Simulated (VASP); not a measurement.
# Al3Cu (P1) in VASP: notebook

Runs on Al3Cu. Level: LDA. Tasks: single point.

All numbers are computed with VASP 6.6.1; they aren't measurements. Logs are shortened: lines on timing, memory, paths and dates and some standing lists are left out, and cuts for length are marked.

## 1. The cell of the first run

The typed cell holds 4 atoms: a = 2.825 Å, b = 2.807 Å, c = 7.466 Å, α = 91.61°, β = 90.34°, γ = 90.70°.

## 2. Single point, LDA

File INCAR:

```
SYSTEM = Al3Cu
ALGO = Normal
EDIFF = 1E-6
ENCUT = 520
GGA = CA
ISIF = 2
ISMEAR = -1
LASPH = .True.
LCHARG = .False.
LREAL = .False.
LWAVE = .False.
NBANDS = 18
NELM = 60
PREC = Accurate
SIGMA = 0.1
```

File KPOINTS:

```
k-points
0
Gamma
  6 6 2
  0 0 0
```

File POSCAR:

```
Al3Cu
1.0
    2.8250458343     -0.0172311853     -0.0083360601
   -0.0172311853      2.8067364520     -0.0391445408
   -0.0225323205     -0.1058529880      7.4653860536
Al Cu
3 1
Direct
    0.9728900000      0.0030600000      0.4956600000
    0.4538000000      0.4812300000      0.2103600000
    0.4852600000      0.4662400000      0.7828800000
    0.9996200000      0.9721600000      0.9988500000
```

Potentials or basis: VASP PAW LDA potentials, release 64 (Al, Cu).

The run is started by

```console
> cat potpaw_LDA.64/Al/POTCAR potpaw_LDA.64/Cu/POTCAR > POTCAR
> mpirun -np 1 vasp_std > vasp.out
```

OUTCAR:

```text
SYSTEM = Al3Cu
   EDIFF = 1E-6
   ENCUT = 520
   GGA = CA
   ISIF = 2
   ISMEAR = -1
   LASPH = .True.
   LREAL = .False.
   NELM = 60
   PREC = Accurate

 ion  position               nearest neighbor table
   1  0.973  0.003  0.496-   3 2.85   3 2.85   2 2.89   2 2.90   2 2.93   2 2.94   3 2.99   3 3.03

   2  0.454  0.481  0.210-   4 2.45   4 2.49   4 2.62   4 2.62   1 2.89   1 2.90   1 2.93   1 2.94
                             3 3.19
   3  0.485  0.466  0.783-   4 2.54   4 2.55   4 2.55   4 2.60   1 2.85   1 2.85   1 2.99   1 3.03
                             2 3.19
   4  1.000  0.972  0.999-   2 2.45   2 2.49   3 2.54   3 2.55   3 2.55   3 2.60   2 2.62   2 2.62

  LATTYP: Found a triclinic cell.
 ALAT       =     2.8070622935
 B/A-ratio  =     3.3724478873
 C/A-ratio  =     1.0064296361
 COS(alpha) =     0.0025937837
 COS(beta)  =     0.0121958110
 COS(gamma) =     0.6152037763

  Lattice vectors:

 A1 = (  -0.0172311853,   2.8067364520,  -0.0391445408)
 A2 = (  -0.0119300501,   5.7193258920,  -7.5436751352)
 A3 = (  -2.8250458343,   0.0172311853,   0.0083360601)

Analysis of symmetry for initial positions (statically):
=====================================================================
 Subroutine PRICEL returns:
 Original cell was already a primitive cell.

 Routine SETGRP: Setting up the symmetry group for a
 triclinic supercell.

 Subroutine GETGRP returns: Found  1 space group operations
 (whereof  1 operations were pure point group operations)
 out of a pool of  2 trial point group operations.

The static configuration has the point symmetry C_1 .

Analysis of symmetry for dynamics (positions and initial velocities):
=====================================================================
 Subroutine PRICEL returns:
 Original cell was already a primitive cell.

 Routine SETGRP: Setting up the symmetry group for a
 triclinic supercell.

 Subroutine GETGRP returns: Found  1 space group operations
 (whereof  1 operations were pure point group operations)
 out of a pool of  2 trial point group operations.

The dynamic configuration has the point symmetry C_1 .

 Subroutine INISYM returns: Found  1 space group operations
 (whereof  1 operations are pure point group operations),
 and found     1 'primitive' translations

----------------------------------------------------------------------------------------

                                     Primitive cell

  volume of cell :      59.1798

  direct lattice vectors                    reciprocal lattice vectors
     2.825045834 -0.017231185 -0.008336060     0.353993151  0.002188577  0.001099468
    -0.017231185  2.806736452 -0.039144541     0.002188584  0.356369679  0.005059632
    -0.022532321 -0.105852988  7.465386054     0.000406754  0.001871058  0.133979303

  length of vectors
     2.825110683  2.807062294  7.466170470     0.354001624  0.356412315  0.133992985

  position of ions in fractional coordinates (direct lattice)
     0.972890000  0.003060000  0.495660000
     0.453800000  0.481230000  0.210360000
     0.485260000  0.466240000  0.782880000
     0.999620000  0.972160000  0.998850000

  ion indices of the primitive-cell ions
   primitive index   ion index
                 1           1
                 2           2
                 3           3
                 4           4

----------------------------------------------------------------------------------------

 KPOINTS: k-points

Automatic generation of k-mesh.
 Grid dimensions read from file:
 generate k-points for:    6    6    2

 Generating k-lattice:

  Cartesian coordinates                     Fractional coordinates (reciprocal lattice)
     0.058998859  0.000364763  0.000183245     0.166666667 -0.000000000  0.000000000
     0.000364764  0.059394947  0.000843272    -0.000000000  0.166666667 -0.000000000
     0.000203377  0.000935529  0.066989652     0.000000000  0.000000000  0.500000000

  Length of vectors
     0.059000271  0.059402052  0.066996492

  Shift w.r.t. Gamma in fractional coordinates (k-lattice)
     0.000000000  0.000000000  0.000000000

 Subroutine IBZKPT returns following result:
 ===========================================

 Found     40 irreducible k-points:

 Following reciprocal coordinates:
            Coordinates               Weight
  0.000000  0.000000  0.000000      1.000000
  0.166667  0.000000 -0.000000      2.000000
  0.333333  0.000000  0.000000      2.000000
  0.500000  0.000000  0.000000      1.000000
  0.000000  0.166667  0.000000      2.000000
  0.166667  0.166667  0.000000      2.000000
[... 16 lines left out ...]
  0.333333  0.000000  0.500000      2.000000
  0.500000  0.000000  0.500000      1.000000
 [... further k-points ...]
   k-points           NKPTS =     40   k-points in BZ     NKDIM =     40   number of bands    NBANDS=     18
   number of dos      NEDOS =    301   number of ions     NIONS =      4
   total plane-waves  NPLWV =  32256
   dimension x,y,z NGX =    24 NGY =   24 NGZ =   56
   dimension x,y,z NGXF=    48 NGYF=   48 NGZF=  112
   ions per type =               3   1
   NGX,Y,Z   is equivalent  to a cutoff of  14.12, 14.21, 12.47 a.u.
   NGXF,Y,Z  is equivalent  to a cutoff of  28.25, 28.43, 24.94 a.u.
 SYSTEM =  Al3Cu
   PREC   = accura    normal or accurate (medium, high low for compatibility)
   ISTART =      0    job   : 0-new  1-cont  2-samecut
   ICHARG =      2    charge: 1-file 2-atom 10-const
   ISPIN  =      1    spin polarized calculation?
   LNONCOLLINEAR =      F non collinear calculations
   LSORBIT =      F    spin-orbit coupling
   LASPH  =      T    aspherical Exc in radial PAW
   ENCUT  =  520.0 eV  38.22 Ry    6.18 a.u.   5.25  5.22 13.88*2*pi/ulx,y,z
   NELM   =     60;   NELMIN=  2; NELMDL= -5     # of ELM steps
   EDIFF  = 0.1E-05   stopping-criterion for ELM
   LREAL  =      F    real-space projection
   EDIFFG = 0.1E-04   stopping-criterion for IOM
   NSW    =      0    number of steps for IOM
   IBRION =     -1    ionic relax: 0-MD 1-quasi-New 2-CG
   NFREE  =      0    steps in history (QN), initial steepest desc. (CG)
   ISIF   =      2    stress and relaxation
   ISYM   =      2    0-nonsym 1-usesym 2-fastsym
   POTIM  = 0.5000    time-step for ionic-motion
   TEBEG  =    0.0;   TEEND  =   0.0 temperature during run
   PSTRESS=    0.0 pullay stress
   NELECT =      20.0000    total number of electrons
   NUPDOWN=      -1.0000    fix difference up-down
   EMIN   =  10.00;   EMAX   =-10.00  energy-range for DOS
   EFERMI =   0.00;   METHOD = LEGACY
   ISMEAR =    -1;   SIGMA  =   0.10  broadening in eV -4-tet -1-fermi 0-gaus
   EFERMI_NEDOS =   21; number of points for ismear=-14 and -15
   IALGO  =     38    algorithm
   IMIX   =      4    mixing-type and parameters
     AMIX     =   0.40;   BMIX     =  1.00
     AMIX_MAG =   1.60;   BMIX_MAG =  1.00
  volume/ion in A,a.u.               =      14.79        99.84
  Fermi-wavevector in a.u.,A,eV,Ry     =   1.140321  2.154894 17.692090  1.300332
  Thomas-Fermi vector in A             =   2.277023
   LORBIT       =      0    0 simple, 1 ext, 2 COOP (PROOUT), +10 PAW based schemes
   GGA     = CA    functional components
   LHFCALC =     F    Hartree Fock is set to
   AEXX    =    0.0000 exact exchange contribution
   IVDW    =     0    specifies the selected vdW correction
   LEPSILON=     F    determine dielectric tensor
   LRPA    =     F    only Hartree local field effects (RPA)
 non-spin polarized calculation
  energy-cutoff  :      520.00
  volume of cell :       59.18
 maximum number of plane-waves:      1616
 NGX is ok and might be reduce to    24
   NGX = 11   NGY = 11   NGZ = 27

 number of electron      20.0000008 magnetization

 Free energy of the ion-electron system (eV)
  ---------------------------------------------------
  ext. energy  EPLUGINS =         0.00000000
  ---------------------------------------------------
  free energy    TOTEN  =       -17.67095333 eV

  energy without entropy =      -17.63599187  energy(sigma->0) =      -17.65347260

 E-fermi :   8.2389     XC(G=0): -11.0130

 val. band max:        8.2236603258   @ k =   0.1667   0.5000   0.5000
 cond. band min:       8.2814111952   @ k =   0.5000   0.5000   0.0000
 fundamental gap:      0.0577508694
 Fermi energy:         8.2389067340

 k-point     1 :       0.0000    0.0000    0.0000
  band No.  band energies     occupation
      1      -2.9509      2.00000
      2      -0.3663      2.00000
      3      -0.2371      2.00000
      4       3.4109      2.00000
      5       3.6019      2.00000
      6       4.2300      2.00000
[... 10 lines left out ...]
     17      16.9450      0.00000
     18      17.0094      0.00000

 k-point     2 :       0.1667    0.0000   -0.0000
  band No.  band energies     occupation
      1      -2.4310      2.00000
      2       0.0852      2.00000
      3       0.2790      2.00000
      4       3.4855      2.00000
      5       3.7214      2.00000
      6       4.0357      2.00000
[... 10 lines left out ...]
     17      17.4413      0.00000
     18      18.1616      0.00000

 k-point     3 :       0.3333    0.0000    0.0000
  band No.  band energies     occupation
      1      -0.9014      2.00000
      2       1.3255      2.00000
      3       1.7644      2.00000
      4       3.4614      2.00000
      5       3.7919      2.00000
      6       3.8850      2.00000
[... 10 lines left out ...]
     17      18.1983      0.00000
     18      18.6747      0.00000

 k-point     4 :       0.5000    0.0000    0.0000
  band No.  band energies     occupation
      1       1.3863      2.00000
      2       1.6085      2.00000
      3       2.3338      2.00000
      4       3.3535      2.00000
      5       3.9867      2.00000
      6       4.1451      2.00000
[... 375 lines left out ...]
      4       3.0266      2.00000
      5       3.4933      2.00000
      6       4.2732      2.00000
[... 10 lines left out ...]
     17      15.7891      0.00000
     18      16.9780      0.00000

 k-point    23 :       0.3333    0.0000    0.5000
  band No.  band energies     occupation
      1      -0.3802      2.00000
      2      -0.1405      2.00000
      3       3.0649      2.00000
      4       3.3913      2.00000
      5       3.5770      2.00000
      6       4.2469      2.00000
[... 10 lines left out ...]
     17      17.1210      0.00000
     18      18.4179      0.00000

 k-point    24 :       0.5000    0.0000    0.5000
  band No.  band energies     occupation
      1       1.7436      2.00000
      2       1.8893      2.00000
      3       2.0818      2.00000
      4       2.3770      2.00000
      5       3.6943      2.00000
      6       3.7175      2.00000
[... 10 lines left out ...]
     17      18.5896      0.00000
     18      19.0902      0.00000

 [... further k-points ...]
[... 5 lines left out ...]
  --------------------------------------------------------------------------------------
  -------------------------------------------------------------------------------------
  Total       -1.2405044     -0.9615422     -0.5392987      0.4124722      0.3362634      0.4070956
  in kB      -33.5842572    -26.0318940    -14.6004685     11.1668877      9.1036813     11.0213253
  external PRESSURE =     -24.7388732 kB  Pullay stress =       0.0000000 kB

 VOLUME and BASIS-vectors are now :
 -----------------------------------------------------------------------------
  energy-cutoff  :      520.00
  volume of cell :       59.18
      direct lattice vectors                 reciprocal lattice vectors
     2.825045834 -0.017231185 -0.008336060     0.353993151  0.002188577  0.001099468
    -0.017231185  2.806736452 -0.039144541     0.002188584  0.356369679  0.005059632
    -0.022532321 -0.105852988  7.465386054     0.000406754  0.001871058  0.133979303

 POSITION                                       TOTAL-FORCE (eV/Angst)
 -----------------------------------------------------------------------------------
      2.73724     -0.06064      3.69206        -0.031356     -0.052576      0.002207
      1.26897      1.32060      1.54780         0.352812      0.077331      0.451018
      1.34521      1.21738      5.82221         0.034057      0.006188     -0.279785
      2.78471      2.60564      7.41041        -0.355513     -0.030943     -0.173440
 -----------------------------------------------------------------------------------
    total drift:                               -0.000057      0.000223      0.000499

  FREE ENERGIE OF THE ION-ELECTRON SYSTEM (eV)
  ---------------------------------------------------
  free  energy   TOTEN  =       -17.6709533280 eV

  energy  without entropy=      -17.6359918698  energy(sigma->0) =      -17.65347260
```

It took 78 s on 1 thread of AMD EPYC 7R13, shared host; peak memory 0.15 GiB.

What came out:

```
Free energy            : -17.6710 eV
Pressure               : -2.5 GPa
Largest force          : 0.578 eV/Å
Band gap on the k mesh : zero (band 10 reaches 12.79 eV, above the bottom of band 11 at 5.98 eV)
```

Forces in eV/Å, atoms in the order of the input:
```
Al  -0.031 -0.053  0.002
Al   0.353  0.077  0.451
Al   0.034  0.006 -0.280
Cu  -0.356 -0.031 -0.173
```

Caveat: the k points lie up to 0.42 Å⁻¹ apart.

## 3. Single point, LDA

This run uses another cell than the first one, of 14.87 Å³/atom, 1.005 times its volume.

File INCAR:

```
ALGO     = Normal         # electronic algorithm
EDIFF    = 1E-6           # SCF threshold, eV
ENCUT    = 520            # plane-wave cutoff, eV
ISIF     = 2              # what is computed and relaxed
ISMEAR   = -1             # smearing method
LASPH    = T              # aspherical terms in the spheres
LCHARG   = F              # write CHGCAR
LREAL    = F              # projectors in reciprocal space
LWAVE    = F              # write WAVECAR
NBANDS   = 18             # bands
NELM     = 60             # most SCF steps
PREC     = Accurate       # precision mode
SIGMA    = 0.1            # smearing width, eV
```

File KPOINTS:

```
k-points
0
Gamma
  6 6 2
```

File POSCAR:

```
Al3Cu
1.0
    2.8297700000     -0.0172600000     -0.0083500000
   -0.0172600000      2.8114300000     -0.0392100000
   -0.0225700000     -0.1060300000      7.4778700000
Al Cu
3 1
Direct
    0.9728900000      0.0030600000      0.4956600000
    0.4538000000      0.4812300000      0.2103600000
    0.4852600000      0.4662400000      0.7828800000
    0.9996200000      0.9721600000      0.9988500000
```

Potentials or basis: VASP PAW LDA potentials, release 64 (Al, Cu).

The run is started by

```console
> cat potpaw_LDA.64/Al/POTCAR potpaw_LDA.64/Cu/POTCAR > POTCAR
> mpirun -np 1 vasp_std > vasp.out
```

OUTCAR:

```text
EDIFF = 1E-6
   ENCUT = 520
   ISIF = 2
   ISMEAR = -1
   LASPH = T
   LREAL = F
   NELM = 60
   PREC = Accurate

 ion  position               nearest neighbor table
   1  0.973  0.003  0.496-   3 2.85   3 2.86   2 2.89   2 2.91   2 2.93   2 2.95   3 2.99   3 3.03

   2  0.454  0.481  0.210-   4 2.45   4 2.49   4 2.63   4 2.63   1 2.89   1 2.91   1 2.93   1 2.95
                             3 3.20
   3  0.485  0.466  0.783-   4 2.54   4 2.56   4 2.56   4 2.61   1 2.85   1 2.86   1 2.99   1 3.03
                             2 3.20
   4  1.000  0.972  0.999-   2 2.45   2 2.49   3 2.54   3 2.56   3 2.56   3 2.61   2 2.63   2 2.63

  LATTYP: Found a triclinic cell.
 ALAT       =     2.8117563864
 B/A-ratio  =     3.3724478873
 C/A-ratio  =     1.0064296361
 COS(alpha) =     0.0025937837
 COS(beta)  =     0.0121958110
 COS(gamma) =     0.6152037763

  Lattice vectors:

 A1 = (  -0.0172600000,   2.8114300000,  -0.0392100000)
 A2 = (  -0.0119500000,   5.7288900000,  -7.5562900000)
 A3 = (  -2.8297700000,   0.0172600000,   0.0083500000)

[... 177 lines left out ...]

 E-fermi :   8.1833     XC(G=0): -10.9922

 val. band max:        8.1675034876   @ k =   0.1667   0.5000   0.5000
 cond. band min:       8.2297862623   @ k =   0.5000   0.5000   0.0000
 fundamental gap:      0.0622827747
 Fermi energy:         8.1832791133

 k-point     1 :       0.0000    0.0000    0.0000
  band No.  band energies     occupation
      1      -2.9704      2.00000
      2      -0.3958      2.00000
      3      -0.2645      2.00000
      4       3.3815      2.00000
      5       3.5695      2.00000
      6       4.1932      2.00000
[... 481 lines left out ...]
      5       3.6621      2.00000
      6       3.6824      2.00000
[... 10 lines left out ...]
     17      18.4882      0.00000
     18      18.9754      0.00000

 [... further k-points ...]

------------------------ aborting loop because EDIFF is reached ----------------------------------------

  FORCE on cell =-STRESS in cart. coord.  units (eV):
  Direction    XX          YY          ZZ          XY          YZ          ZX
  --------------------------------------------------------------------------------------
  -------------------------------------------------------------------------------------
  Total       -1.4601948     -1.1887065     -0.7637699      0.4069302      0.3258186      0.4014696
  in kB      -39.3342897    -32.0210184    -20.5742049     10.9617641      8.7768033     10.8146673
  external PRESSURE =     -30.6431710 kB  Pullay stress =       0.0000000 kB

 VOLUME and BASIS-vectors are now :
 -----------------------------------------------------------------------------
  energy-cutoff  :      520.00
  volume of cell :       59.48
      direct lattice vectors                 reciprocal lattice vectors
     2.829770000 -0.017260000 -0.008350000     0.353402177  0.002184924  0.001097633
    -0.017260000  2.811430000 -0.039210000     0.002184930  0.355774737  0.005051186
    -0.022570000 -0.106030000  7.477870000     0.000406075  0.001867935  0.133755631

 POSITION                                       TOTAL-FORCE (eV/Angst)
 -----------------------------------------------------------------------------------
      2.74182     -0.06074      3.69824        -0.031162     -0.049897      0.002211
      1.27110      1.32281      1.55039         0.346041      0.076006      0.431861
      1.34746      1.21942      5.83194         0.033333      0.004965     -0.263512
      2.78937      2.61000      7.42281        -0.348212     -0.031074     -0.170561
 -----------------------------------------------------------------------------------
    total drift:                               -0.000105      0.000170      0.000477

  FREE ENERGIE OF THE ION-ELECTRON SYSTEM (eV)
  ---------------------------------------------------
  free  energy   TOTEN  =       -17.6656248194 eV

  energy  without entropy=      -17.6303682281  energy(sigma->0) =      -17.64799652
```

Wall time 88 s (1 thread of AMD EPYC 7R13, shared host); peak memory 0.15 GiB.

Results:

```
Free energy            : -17.6656 eV
Pressure               : -3.1 GPa
Largest force          : 0.559 eV/Å
Band gap on the k mesh : zero (band 10 reaches 12.72 eV, above the bottom of band 11 at 5.92 eV)
```

Forces in eV/Å, atoms in the order of the input:
```
Al  -0.031 -0.050  0.002
Al   0.346  0.076  0.432
Al   0.033  0.005 -0.264
Cu  -0.348 -0.031 -0.171
```

Levels at points of the mesh, in eV from the Fermi level:
| k point | band 7 | band 8 | band 9 | band 10 | band 11 | band 12 | band 13 | band 14 |
| --- | --- | --- | --- | --- | --- | --- | --- | --- |
| (0.00, 0.00, 0.00) | -3.96 | -3.61 | -1.41 | 0.76 | 5.96 | 6.23 | 6.33 | 7.76 |
| (0.50, 0.00, 0.00) | -4.06 | -3.87 | -3.83 | -2.39 | -2.26 | 2.84 | 4.00 | 4.07 |
| (0.00, 0.50, 0.00) | -3.96 | -3.87 | -3.80 | -2.42 | -2.10 | 2.80 | 4.03 | 4.20 |
| (0.50, 0.50, 0.00) | -2.56 | -0.70 | -0.45 | -0.09 | 0.05 | 0.49 | 0.57 | 0.84 |
| (0.00, 0.00, 0.50) | -3.96 | -3.61 | -3.54 | 4.54 | 5.97 | 6.29 | 6.51 | 6.75 |
| (0.50, 0.00, 0.50) | -4.07 | -3.87 | -2.90 | -1.01 | -0.96 | 0.07 | 0.81 | 8.78 |
| (0.00, 0.50, 0.50) | -4.09 | -3.88 | -2.87 | -1.23 | -0.63 | 0.07 | 0.96 | 8.56 |
| (0.50, 0.50, 0.50) | -2.03 | -1.66 | -1.49 | -0.69 | -0.43 | 0.36 | 1.18 | 3.21 |

Caveat: the k points lie up to 0.42 Å⁻¹ apart.
